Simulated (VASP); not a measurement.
# GaSb (Imm2) in VASP: single point with PBE

Aim: the single point of GaSb with PBE.

Program: VASP 6.6.1. These are calculated values, not measurements. Logs are shortened: lines on timing, memory, paths and dates and some standing lists are left out, and cuts for length are marked.

### 1 The cell of the first run

It takes space group Imm2 (No. 44, orthorhombic). Conventional cell: a = 4.374 Å, b = 4.418 Å, c = 6.186 Å, α = 90.00°, β = 90.00°, γ = 90.00°. Ga (site symmetry mm2) has 4 Sb at 2.68 to 2.70 Å within 3.5 Å. Sb (site symmetry mm2) has 4 Ga at 2.68 to 2.70 Å within 3.5 Å.

### 2 Single point, PBE

File INCAR:

```
SYSTEM = GaSb
PREC = Accurate ; ENCUT = 500
EDIFF = 1E-6 ; ISMEAR = 0
SIGMA = 0.1 ; LREAL = .FALSE.
LASPH = .TRUE. ; NELM = 120
ALGO = Normal ; ISIF = 2
LWAVE = .FALSE. ; LCHARG = .FALSE.
GGA = PE ; NBANDS = 26
GGA_COMPAT = .FALSE.
```

File KPOINTS:

```
Automatic mesh
0
G
  4 4 4
  0 0 0
```

File POSCAR:

```
GaSb
1.0
    4.3744877386      0.0000000000      0.0000000000
    0.0000000000      6.1864598884      0.0000000000
    0.0000000000      0.0000000000      4.4175367986
Ga Sb
2 2
Direct
    0.0000000000      0.0000000000      0.0000000000
    0.5000000000      0.5000000000      0.5000000000
    0.0000000000      0.2500000000      0.5000000000
    0.5000000000      0.7500000000      0.0000000000
```

Potentials or basis: VASP PAW PBE potentials, release 64 (Ga_d, Sb).

The run is started by

```console
> cat potpaw_PBE.64/Ga_d/POTCAR potpaw_PBE.64/Sb/POTCAR > POTCAR
> mpirun -np 1 vasp_std > vasp.out
```

OUTCAR:

```text
SYSTEM = GaSb
   PREC = Accurate
   ENCUT = 500
   EDIFF = 1E-6
   ISMEAR = 0
   LREAL = .FALSE.
   LASPH = .TRUE.
   NELM = 120
   ISIF = 2
   GGA = PE

 ion  position               nearest neighbor table
   1  0.000  0.000  0.000-   4 2.68   4 2.68   3 2.70   3 2.70
   2  0.500  0.500  0.500-   3 2.68   3 2.68   4 2.70   4 2.70
   3  0.000  0.250  0.500-   2 2.68   2 2.68   1 2.70   1 2.70
   4  0.500  0.750  0.000-   1 2.68   1 2.68   2 2.70   2 2.70

  LATTYP: Found a simple orthorhombic cell.
 ALAT       =     4.3744877386
 B/A-ratio  =     1.0098409374
 C/A-ratio  =     1.4142135624

  Lattice vectors:

 A1 = (  -4.3744877386,   0.0000000000,   0.0000000000)
 A2 = (   0.0000000000,   0.0000000000,   4.4175367986)
 A3 = (   0.0000000000,   6.1864598884,   0.0000000000)

Analysis of symmetry for initial positions (statically):
=====================================================================
 Subroutine PRICEL returns following result:

  LATTYP: Found a body centered orthorhombic cell.
 ALAT       =     4.3744877386
 B/A-ratio  =     1.0098409374
 C/A-ratio  =     1.4142135624

  Lattice vectors:

 A1 = (   2.1872438693,   3.0932299442,   2.2087683993)
 A2 = (  -2.1872438693,   3.0932299442,  -2.2087683993)
 A3 = (  -2.1872438693,  -3.0932299442,   2.2087683993)

   2 primitive cells build up your supercell.

 Routine SETGRP: Setting up the symmetry group for a
 simple orthorhombic supercell.

 Subroutine GETGRP returns: Found  4 space group operations
 (whereof  4 operations were pure point group operations)
 out of a pool of  8 trial point group operations.

The static configuration has the point symmetry C_2v.

Analysis of symmetry for dynamics (positions and initial velocities):
=====================================================================
 Subroutine PRICEL returns following result:

  LATTYP: Found a body centered orthorhombic cell.
 ALAT       =     4.3744877386
 B/A-ratio  =     1.0098409374
 C/A-ratio  =     1.4142135624

  Lattice vectors:

 A1 = (   2.1872438693,   3.0932299442,   2.2087683993)
 A2 = (  -2.1872438693,   3.0932299442,  -2.2087683993)
 A3 = (  -2.1872438693,  -3.0932299442,   2.2087683993)

   2 primitive cells build up your supercell.

 Routine SETGRP: Setting up the symmetry group for a
 simple orthorhombic supercell.

 Subroutine GETGRP returns: Found  4 space group operations
 (whereof  4 operations were pure point group operations)
 out of a pool of  8 trial point group operations.

The dynamic configuration has the point symmetry C_2v.

 Subroutine INISYM returns: Found  4 space group operations
 (whereof  4 operations are pure point group operations),
 and found     2 'primitive' translations

----------------------------------------------------------------------------------------

                                     Primitive cell

  volume of cell :      59.7750

  direct lattice vectors                    reciprocal lattice vectors
     2.187243869  3.093229944  2.208768399     0.000000000  0.161643334  0.226370497
    -2.187243869  3.093229944 -2.208768399    -0.228598195  0.161643334 -0.000000000
    -2.187243869 -3.093229944  2.208768399    -0.228598195 -0.000000000  0.226370497

  length of vectors
     4.385289623  4.385289623  4.385289623     0.278158532  0.279974467  0.321715303

  position of ions in fractional coordinates (direct lattice)
     0.000000000  0.000000000  0.000000000
     0.750000000  0.250000000  0.500000000

  ion indices of the primitive-cell ions
   primitive index   ion index
                 1           1
                 2           3

----------------------------------------------------------------------------------------

 KPOINTS: Automatic mesh

Automatic generation of k-mesh.
 Grid dimensions read from file:
 generate k-points for:    4    4    4

 Generating k-lattice:

  Cartesian coordinates                     Fractional coordinates (reciprocal lattice)
     0.057149549  0.000000000  0.000000000     0.250000000  0.000000000  0.000000000
     0.000000000  0.040410833  0.000000000     0.000000000  0.250000000  0.000000000
     0.000000000  0.000000000  0.056592624     0.000000000  0.000000000  0.250000000

  Length of vectors
     0.057149549  0.040410833  0.056592624

  Shift w.r.t. Gamma in fractional coordinates (k-lattice)
     0.000000000  0.000000000  0.000000000

 Subroutine IBZKPT returns following result:
 ===========================================

 Found     27 irreducible k-points:

 Following reciprocal coordinates:
            Coordinates               Weight
  0.000000  0.000000  0.000000      1.000000
  0.250000  0.000000  0.000000      2.000000
  0.500000  0.000000  0.000000      1.000000
  0.000000  0.250000  0.000000      2.000000
  0.250000  0.250000  0.000000      4.000000
  0.500000  0.250000  0.000000      2.000000
[... 16 lines left out ...]
  0.250000  0.250000  0.500000      4.000000
  0.500000  0.250000  0.500000      2.000000
 [... further k-points ...]
   k-points           NKPTS =     27   k-points in BZ     NKDIM =     27   number of bands    NBANDS=     26
   number of dos      NEDOS =    301   number of ions     NIONS =      4
   total plane-waves  NPLWV =  49152
   dimension x,y,z NGX =    32 NGY =   48 NGZ =   32
   dimension x,y,z NGXF=    64 NGYF=   96 NGZF=   64
   ions per type =               2   2
   NGX,Y,Z   is equivalent  to a cutoff of  12.16, 12.90, 12.04 a.u.
   NGXF,Y,Z  is equivalent  to a cutoff of  24.32, 25.80, 24.09 a.u.
 SYSTEM =  GaSb
   PREC   = accura    normal or accurate (medium, high low for compatibility)
   ISTART =      0    job   : 0-new  1-cont  2-samecut
   ICHARG =      2    charge: 1-file 2-atom 10-const
   ISPIN  =      1    spin polarized calculation?
   LNONCOLLINEAR =      F non collinear calculations
   LSORBIT =      F    spin-orbit coupling
   LASPH  =      T    aspherical Exc in radial PAW
   ENCUT  =  500.0 eV  36.75 Ry    6.06 a.u.   7.98 11.28  8.05*2*pi/ulx,y,z
   NELM   =    120;   NELMIN=  2; NELMDL= -5     # of ELM steps
   EDIFF  = 0.1E-05   stopping-criterion for ELM
   LREAL  =      F    real-space projection
   EDIFFG = 0.1E-04   stopping-criterion for IOM
   NSW    =      0    number of steps for IOM
   IBRION =     -1    ionic relax: 0-MD 1-quasi-New 2-CG
   NFREE  =      0    steps in history (QN), initial steepest desc. (CG)
   ISIF   =      2    stress and relaxation
   ISYM   =      2    0-nonsym 1-usesym 2-fastsym
   POTIM  = 0.5000    time-step for ionic-motion
   TEBEG  =    0.0;   TEEND  =   0.0 temperature during run
   PSTRESS=    0.0 pullay stress
   NELECT =      36.0000    total number of electrons
   NUPDOWN=      -1.0000    fix difference up-down
   EMIN   =  10.00;   EMAX   =-10.00  energy-range for DOS
   EFERMI =   0.00;   METHOD = LEGACY
   ISMEAR =     0;   SIGMA  =   0.10  broadening in eV -4-tet -1-fermi 0-gaus
   EFERMI_NEDOS =   21; number of points for ismear=-14 and -15
   IALGO  =     38    algorithm
   IMIX   =      4    mixing-type and parameters
     AMIX     =   0.40;   BMIX     =  1.00
     AMIX_MAG =   1.60;   BMIX_MAG =  1.00
  volume/ion in A,a.u.               =      29.89       201.69
  Fermi-wavevector in a.u.,A,eV,Ry     =   1.097301  2.073598 16.382362  1.204070
  Thomas-Fermi vector in A             =   2.233659
   LORBIT       =      0    0 simple, 1 ext, 2 COOP (PROOUT), +10 PAW based schemes
   GGA     = PE    functional components
   LHFCALC =     F    Hartree Fock is set to
   AEXX    =    0.0000 exact exchange contribution
   IVDW    =     0    specifies the selected vdW correction
   LEPSILON=     F    determine dielectric tensor
   LRPA    =     F    only Hartree local field effects (RPA)
 non-spin polarized calculation
 Gauss-broadening in eV      SIGMA  =   0.10
  energy-cutoff  :      500.00
  volume of cell :      119.55
 maximum number of plane-waves:      3080
 NGX is ok and might be reduce to    32
   NGX = 15   NGY = 23   NGZ = 17

 number of electron      36.0000006 magnetization

 Free energy of the ion-electron system (eV)
  ---------------------------------------------------
  ext. energy  EPLUGINS =         0.00000000
  ---------------------------------------------------
  free energy    TOTEN  =       -14.61292184 eV

  energy without entropy =      -14.61055082  energy(sigma->0) =      -14.61173633

 E-fermi :   4.4848     XC(G=0):  -8.8912

 val. band max:        4.4698358707   @ k =   0.0000   0.0000   0.0000
 cond. band min:       4.7358161348   @ k =   0.5000   0.5000   0.0000
 fundamental gap:      0.2659802641
 Fermi energy:         4.4848411493

 k-point     1 :       0.0000    0.0000    0.0000
  band No.  band energies     occupation
      1     -10.5423      2.00000
      2     -10.5102      2.00000
      3     -10.5092      2.00000
      4     -10.5039      2.00000
      5     -10.4894      2.00000
      6     -10.4879      2.00000
[... 18 lines left out ...]
     25      10.2217      0.00000
     26      12.8659      0.00000

 k-point     2 :       0.2500    0.0000    0.0000
  band No.  band energies     occupation
      1     -10.5385      2.00000
      2     -10.5190      2.00000
      3     -10.5058      2.00000
      4     -10.4991      2.00000
      5     -10.4930      2.00000
      6     -10.4908      2.00000
[... 18 lines left out ...]
     25      10.8304      0.00000
     26      11.1023      0.00000

 k-point     3 :       0.5000    0.0000    0.0000
  band No.  band energies     occupation
      1     -10.5318      2.00000
      2     -10.5318      2.00000
      3     -10.4981      2.00000
      4     -10.4981      2.00000
      5     -10.4951      2.00000
      6     -10.4951      2.00000
[... 18 lines left out ...]
     25       9.3994      0.00000
     26       9.3994      0.00000

 k-point     4 :       0.0000    0.2500    0.0000
  band No.  band energies     occupation
      1     -10.5372      2.00000
      2     -10.5101      2.00000
      3     -10.5072      2.00000
      4     -10.5061      2.00000
      5     -10.4925      2.00000
      6     -10.4911      2.00000
[... 18 lines left out ...]
     25      11.1985      0.00000
     26      11.3460      0.00000

 k-point     5 :       0.2500    0.2500    0.0000
  band No.  band energies     occupation
      1     -10.5351      2.00000
      2     -10.5204      2.00000
      3     -10.5040      2.00000
      4     -10.5004      2.00000
      5     -10.4950      2.00000
      6     -10.4934      2.00000
[... 18 lines left out ...]
     25       9.5602      0.00000
     26      10.1438      0.00000

 k-point     6 :       0.5000    0.2500    0.0000
  band No.  band energies     occupation
      1     -10.5318      2.00000
      2     -10.5318      2.00000
      3     -10.4988      2.00000
      4     -10.4988      2.00000
      5     -10.4960      2.00000
      6     -10.4960      2.00000
[... 427 lines left out ...]
 k-point    21 :       0.5000    0.0000    0.5000
  band No.  band energies     occupation
      1     -10.5476      2.00000
      2     -10.5476      2.00000
      3     -10.4884      2.00000
      4     -10.4884      2.00000
      5     -10.4832      2.00000
      6     -10.4832      2.00000
[... 18 lines left out ...]
     25      12.8449      0.00000
     26      12.8449      0.00000

 k-point    22 :       0.0000    0.2500    0.5000
  band No.  band energies     occupation
      1     -10.5299      2.00000
      2     -10.5299      2.00000
      3     -10.5001      2.00000
      4     -10.5001      2.00000
      5     -10.4960      2.00000
      6     -10.4960      2.00000
[... 18 lines left out ...]
     25      11.1015      0.00000
     26      11.1015      0.00000

 k-point    23 :       0.2500    0.2500    0.5000
  band No.  band energies     occupation
      1     -10.5378      2.00000
      2     -10.5378      2.00000
      3     -10.4952      2.00000
      4     -10.4952      2.00000
      5     -10.4900      2.00000
      6     -10.4900      2.00000
[... 18 lines left out ...]
     25      10.1885      0.00000
     26      10.1885      0.00000

 k-point    24 :       0.5000    0.2500    0.5000
  band No.  band energies     occupation
      1     -10.5448      2.00000
      2     -10.5448      2.00000
      3     -10.4917      2.00000
      4     -10.4917      2.00000
      5     -10.4839      2.00000
      6     -10.4839      2.00000
[... 18 lines left out ...]
     25      11.3238      0.00000
     26      11.3238      0.00000

 [... further k-points ...]

------------------------ aborting loop because EDIFF is reached ----------------------------------------

  FORCE on cell =-STRESS in cart. coord.  units (eV):
  Direction    XX          YY          ZZ          XY          YZ          ZX
  --------------------------------------------------------------------------------------
  -------------------------------------------------------------------------------------
  Total        0.9200066     -0.0041757      0.1796157      0.0000000      0.0000000      0.0000000
  in kB       12.3296842     -0.0559620      2.4071619      0.0000000      0.0000000      0.0000000
  external PRESSURE =       4.8936280 kB  Pullay stress =       0.0000000 kB

 VOLUME and BASIS-vectors are now :
 -----------------------------------------------------------------------------
  energy-cutoff  :      500.00
  volume of cell :      119.55
      direct lattice vectors                 reciprocal lattice vectors
     4.374487739  0.000000000  0.000000000     0.228598195  0.000000000  0.000000000
     0.000000000  6.186459888  0.000000000     0.000000000  0.161643334  0.000000000
     0.000000000  0.000000000  4.417536799     0.000000000  0.000000000  0.226370497

 POSITION                                       TOTAL-FORCE (eV/Angst)
 -----------------------------------------------------------------------------------
      0.00000      0.00000      0.00000        -0.000000      0.065385     -0.000000
      2.18724      3.09323      2.20877         0.000000      0.065385      0.000000
      0.00000      1.54661      2.20877        -0.000000     -0.065385     -0.000000
      2.18724      4.63984      0.00000        -0.000000     -0.065385      0.000000
 -----------------------------------------------------------------------------------
    total drift:                                0.000000     -0.000412     -0.000000

  FREE ENERGIE OF THE ION-ELECTRON SYSTEM (eV)
  ---------------------------------------------------
  free  energy   TOTEN  =       -14.6129218388 eV

  energy  without entropy=      -14.6105508165  energy(sigma->0) =      -14.61173633
```

Run time: 69 s. Hardware: 1 thread of Intel Xeon (Emerald Rapids), shared host; peak memory 0.25 GiB.

What came out:

```yaml
Free_energy: -14.6129 eV
Pressure: 0.5 GPa
Largest_force: 0.065 eV/Å
Band_gap_on_the_k_mesh: 0.01 eV
```

Forces in eV/Å, atoms in the order of the input:
```
Ga   0.000  0.065  0.000
Ga   0.000  0.065  0.000
Sb   0.000 -0.065  0.000
Sb   0.000 -0.065  0.000
```

Stress tensor (GPa, compression positive):
```
 1.23  0.00  0.00
 0.00 -0.01  0.00
 0.00  0.00  0.24
```

Caveat: the smearing spreads over this small gap; semilocal functionals underestimate gaps, and a narrow one can read as zero; spin-orbit coupling is left out, which moves the levels of the heavy elements.

The gap in the log of VASP goes by the Fermi energy; the results here count the filled bands.